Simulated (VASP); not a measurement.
# GaAs (F-43m) in VASP: notebook

The runs below take GaAs through relaxation of cell and atoms, single point, with LDA.

All numbers are computed with VASP 6.6.1; they aren't measurements. Logs are shortened: lines on timing, memory, paths and dates and some standing lists are left out, and cuts for length are marked.

## (1) The cell of the first run

Symmetry: F-43m, No. 216, cubic system. The conventional cell has a = 5.750 Å, b = 5.750 Å, c = 5.750 Å, α = 90.00°, β = 90.00°, γ = 90.00°. Within 3.3 Å of Ga (site symmetry -43m) lie 4 As at 2.49 Å. As (site symmetry -43m) has 4 Ga at 2.49 Å within 3.3 Å.

## (2) Relaxation of cell and atoms, LDA

INCAR

```
PREC = Accurate
ENCUT = 500
EDIFF = 1E-7
ISMEAR = 0
SIGMA = 0.1
LREAL = F
LASPH = T
NELM = 120
ALGO = Normal
ISIF = 3
LWAVE = F
LCHARG = F
GGA = CA
IBRION = 2
NSW = 100
EDIFFG = -0.002
GGA_COMPAT = F
NELMIN = 4
```

KPOINTS

```
Automatic mesh
0
Gamma
  12 12 12
```

POSCAR

```
GaAs
1.0
    0.0000000000      2.8750910500      2.8750910500
    2.8750910500      0.0000000000      2.8750910500
    2.8750910500      2.8750910500      0.0000000000
Ga As
1 1
Direct
    0.0000000000      0.0000000000      0.0000000000
    0.7500000000      0.7500000000      0.7500000000
```

Potentials or basis: VASP PAW LDA potentials, release 64 (Ga_d, As).

The run is started by

```sh
$ cat potpaw_LDA.64/Ga_d/POTCAR potpaw_LDA.64/As/POTCAR > POTCAR
$ mpirun -np 1 vasp_std > vasp.out
```

OUTCAR:

```text
PREC = Accurate
   ENCUT = 500
   EDIFF = 1E-7
   ISMEAR = 0
   LREAL = F
   LASPH = T
   NELM = 120
   ISIF = 3
   GGA = CA
   IBRION = 2
   NSW = 100
   EDIFFG = -0.002
   NELMIN = 4

 ion  position               nearest neighbor table
   1  0.000  0.000  0.000-   2 2.49   2 2.49   2 2.49   2 2.49
   2  0.750  0.750  0.750-   1 2.49   1 2.49   1 2.49   1 2.49

  LATTYP: Found a face centered cubic cell.
 ALAT       =     5.7501821000

  Lattice vectors:

 A1 = (   0.0000000000,   2.8750910500,   2.8750910500)
 A2 = (   2.8750910500,   0.0000000000,   2.8750910500)
 A3 = (   2.8750910500,   2.8750910500,   0.0000000000)

Analysis of symmetry for initial positions (statically):
=====================================================================
 Subroutine PRICEL returns:
 Original cell was already a primitive cell.

 Routine SETGRP: Setting up the symmetry group for a
 face centered cubic supercell.

 Subroutine GETGRP returns: Found 24 space group operations
 (whereof 24 operations were pure point group operations)
 out of a pool of 48 trial point group operations.

The static configuration has the point symmetry T_d .

Analysis of symmetry for dynamics (positions and initial velocities):
=====================================================================
 Subroutine PRICEL returns:
 Original cell was already a primitive cell.

 Routine SETGRP: Setting up the symmetry group for a
 face centered cubic supercell.

 Subroutine GETGRP returns: Found 24 space group operations
 (whereof 24 operations were pure point group operations)
 out of a pool of 48 trial point group operations.

The dynamic configuration has the point symmetry T_d .

 Subroutine INISYM returns: Found 24 space group operations
 (whereof 24 operations are pure point group operations),
 and found     1 'primitive' translations

----------------------------------------------------------------------------------------

                                     Primitive cell

  volume of cell :      47.5319

  direct lattice vectors                    reciprocal lattice vectors
     0.000000000  2.875091050  2.875091050    -0.173907536  0.173907536  0.173907536
     2.875091050  0.000000000  2.875091050     0.173907536 -0.173907536  0.173907536
     2.875091050  2.875091050  0.000000000     0.173907536  0.173907536 -0.173907536

  length of vectors
     4.065992756  4.065992756  4.065992756     0.301216688  0.301216688  0.301216688

  position of ions in fractional coordinates (direct lattice)
[... 33 lines left out ...]

 Following reciprocal coordinates:
            Coordinates               Weight
  0.000000  0.000000  0.000000      1.000000
  0.083333  0.000000  0.000000      8.000000
  0.166667  0.000000  0.000000      8.000000
  0.250000  0.000000  0.000000      8.000000
  0.333333  0.000000  0.000000      8.000000
  0.416667  0.000000  0.000000      8.000000
[... 16 lines left out ...]
  0.500000  0.166667  0.000000     24.000000
 -0.416667  0.166667  0.000000     24.000000
 [... further k-points ...]
   k-points           NKPTS =     72   k-points in BZ     NKDIM =     72   number of bands    NBANDS=     13
   number of dos      NEDOS =    301   number of ions     NIONS =      2
   total plane-waves  NPLWV =  27000
   dimension x,y,z NGX =    30 NGY =   30 NGZ =   30
   dimension x,y,z NGXF=    60 NGYF=   60 NGZF=   60
   ions per type =               1   1
   NGX,Y,Z   is equivalent  to a cutoff of  12.27, 12.27, 12.27 a.u.
   NGXF,Y,Z  is equivalent  to a cutoff of  24.53, 24.53, 24.53 a.u.
 SYSTEM =  unknown system
   PREC   = accura    normal or accurate (medium, high low for compatibility)
   ISTART =      0    job   : 0-new  1-cont  2-samecut
   ICHARG =      2    charge: 1-file 2-atom 10-const
   ISPIN  =      1    spin polarized calculation?
   LNONCOLLINEAR =      F non collinear calculations
   LSORBIT =      F    spin-orbit coupling
   LASPH  =      T    aspherical Exc in radial PAW
   ENCUT  =  500.0 eV  36.75 Ry    6.06 a.u.   7.41  7.41  7.41*2*pi/ulx,y,z
   NELM   =    120;   NELMIN=  4; NELMDL= -5     # of ELM steps
   EDIFF  = 0.1E-06   stopping-criterion for ELM
   LREAL  =      F    real-space projection
   EDIFFG = -.2E-02   stopping-criterion for IOM
   NSW    =    100    number of steps for IOM
   IBRION =      2    ionic relax: 0-MD 1-quasi-New 2-CG
   NFREE  =      1    steps in history (QN), initial steepest desc. (CG)
   ISIF   =      3    stress and relaxation
   ISYM   =      2    0-nonsym 1-usesym 2-fastsym
   POTIM  = 0.5000    time-step for ionic-motion
   TEBEG  =    0.0;   TEEND  =   0.0 temperature during run
   PSTRESS=    0.0 pullay stress
   NELECT =      18.0000    total number of electrons
   NUPDOWN=      -1.0000    fix difference up-down
   EMIN   =  10.00;   EMAX   =-10.00  energy-range for DOS
   EFERMI =   0.00;   METHOD = LEGACY
   ISMEAR =     0;   SIGMA  =   0.10  broadening in eV -4-tet -1-fermi 0-gaus
   EFERMI_NEDOS =   21; number of points for ismear=-14 and -15
   IALGO  =     38    algorithm
   IMIX   =      4    mixing-type and parameters
     AMIX     =   0.40;   BMIX     =  1.00
     AMIX_MAG =   1.60;   BMIX_MAG =  1.00
  volume/ion in A,a.u.               =      23.77       160.38
  Fermi-wavevector in a.u.,A,eV,Ry     =   1.184415  2.238221 19.086796  1.402840
  Thomas-Fermi vector in A             =   2.320630
   LORBIT       =      0    0 simple, 1 ext, 2 COOP (PROOUT), +10 PAW based schemes
   GGA     = CA    functional components
   LHFCALC =     F    Hartree Fock is set to
   AEXX    =    0.0000 exact exchange contribution
   IVDW    =     0    specifies the selected vdW correction
   LEPSILON=     F    determine dielectric tensor
   LRPA    =     F    only Hartree local field effects (RPA)
 conjugate gradient relaxation of ions
 non-spin polarized calculation
 Gauss-broadening in eV      SIGMA  =   0.10
  energy-cutoff  :      500.00
  volume of cell :       47.53
 maximum number of plane-waves:      1243
 NGX is ok and might be reduce to    30

--------------------------------------- Ionic step        1  -------------------------------------------

 number of electron      17.9999988 magnetization

 Free energy of the ion-electron system (eV)
  ---------------------------------------------------
  ext. energy  EPLUGINS =         0.00000000
  ---------------------------------------------------
  free energy    TOTEN  =        -9.59081881 eV

  energy without entropy =       -9.59067328  energy(sigma->0) =       -9.59074605

 E-fermi :   3.3855     XC(G=0):  -9.6909

 val. band max:        3.3284377731   @ k =   0.0000   0.0000   0.0000
 cond. band min:       4.0549477646   @ k =   0.5000   0.0000   0.0000
 fundamental gap:      0.7265099915
 Fermi energy:         3.3854971228
[... 848 lines left out ...]
--------------------------------------- Ionic step        3  -------------------------------------------

 number of electron      18.0000011 magnetization

 Free energy of the ion-electron system (eV)
  ---------------------------------------------------
  ext. energy  EPLUGINS =         0.00000000
  ---------------------------------------------------
  free energy    TOTEN  =        -9.64228362 eV

  energy without entropy =       -9.64228342  energy(sigma->0) =       -9.64228352

 E-fermi :   4.2803     XC(G=0): -10.0126

 val. band max:        4.0183220917   @ k =   0.0000   0.0000   0.0000
 cond. band min:       4.5217233358   @ k =   0.0000   0.0000   0.0000
 fundamental gap:      0.5034012441
 Fermi energy:         4.2802544852
[... 413 lines left out ...]
  FREE ENERGIE OF THE ION-ELECTRON SYSTEM (eV)
  ---------------------------------------------------
  free  energy   TOTEN  =        -9.6422836221 eV

  energy  without entropy=       -9.6422834231  energy(sigma->0) =       -9.64228352

 reached required accuracy - stopping structural energy minimisation
```

OSZICAR:

```text
N       E                     dE             d eps       ncg     rms          rms(c)
DAV:   1     0.795915757342E+02    0.79592E+02   -0.89240E+03  1888   0.181E+03
DAV:   2    -0.321093751003E+01   -0.82803E+02   -0.80096E+02  2037   0.322E+02
DAV:   3    -0.968414955694E+01   -0.64732E+01   -0.64326E+01  2392   0.766E+01
[... 25 lines left out ...]
DAV:   4    -0.964259118792E+01    0.19861E-02   -0.25274E-03  2280   0.850E-01    0.655E-02
DAV:   5    -0.964229578084E+01    0.29541E-03   -0.16496E-04  2436   0.192E-01    0.188E-02
DAV:   6    -0.964228422915E+01    0.11552E-04   -0.21686E-05  2408   0.856E-02    0.986E-03
DAV:   7    -0.964228365629E+01    0.57287E-06   -0.35214E-06  2358   0.408E-02    0.266E-03
DAV:   8    -0.964228362207E+01    0.34218E-07   -0.38599E-07  1982   0.678E-03
   3 F= -.96422836E+01 E0= -.96422835E+01  d E =-.514648E-01
```

It took 2.5 min on 1 thread of Intel Xeon 8481C, shared host; peak memory 0.19 GiB.

What came out:

| Property | Result |
| --- | --- |
| Free energy | -9.6423 eV |
| Relaxed volume | 22.08 Å³/atom |
| Relaxed cell | a = 3.968 Å, b = 3.968 Å, c = 3.968 Å, α = 60.00°, β = 60.00°, γ = 60.00° |
| Space group after relaxing (to 0.1 Å) | F-43m (No. 216) |
| Energy gained by relaxing | 25.7 meV/atom |
| Ionic steps | 3 |
| Pressure after relaxing | 0.0 GPa |
| Band gap on the k mesh | 0.50 eV |

Step by step:
| step | energy change (eV) | largest force (eV/Å) | pressure (GPa) | volume (Å³) |
| --- | --- | --- | --- | --- |
| 1 | 0.0000 | 0.0000 | -4.58 | 47.53 |
| 2 | -0.0440 | 0.0000 | 2.10 | 43.01 |
| 3 | -0.0515 | 0.0000 | 0.00 | 44.17 |

Final structure:
```yaml
crystal:
  lattice:
    - [0.00000, 2.80562, 2.80562]
    - [2.80562, 0.00000, 2.80562]
    - [2.80562, 2.80562, 0.00000]
  atoms:
    - { symbol: Ga, position: [0.00000, 0.00000, 0.00000] }
    - { symbol: As, position: [0.75000, 0.75000, 0.75000] }
```

Levels at points of the mesh, in eV from the valence-band top:
```tsv
k point	band 5	band 6	band 7	band 8	band 9	band 10	band 11	band 12	band 13
(0.00, 0.00, 0.00)	-14.89	-12.93	0.00	0.00	0.00	0.50	3.68	3.68	3.68
(0.50, 0.00, 0.00)	-14.88	-11.09	-6.82	-1.18	-1.18	0.93	4.59	4.59	7.59
(0.50, 0.50, 0.00)	-14.87	-10.32	-6.98	-2.77	-2.77	1.30	1.54	10.22	10.22
```

Caveat: semilocal functionals underestimate gaps, and a narrow one can read as zero.

(Part 1 of 2 ends here.)
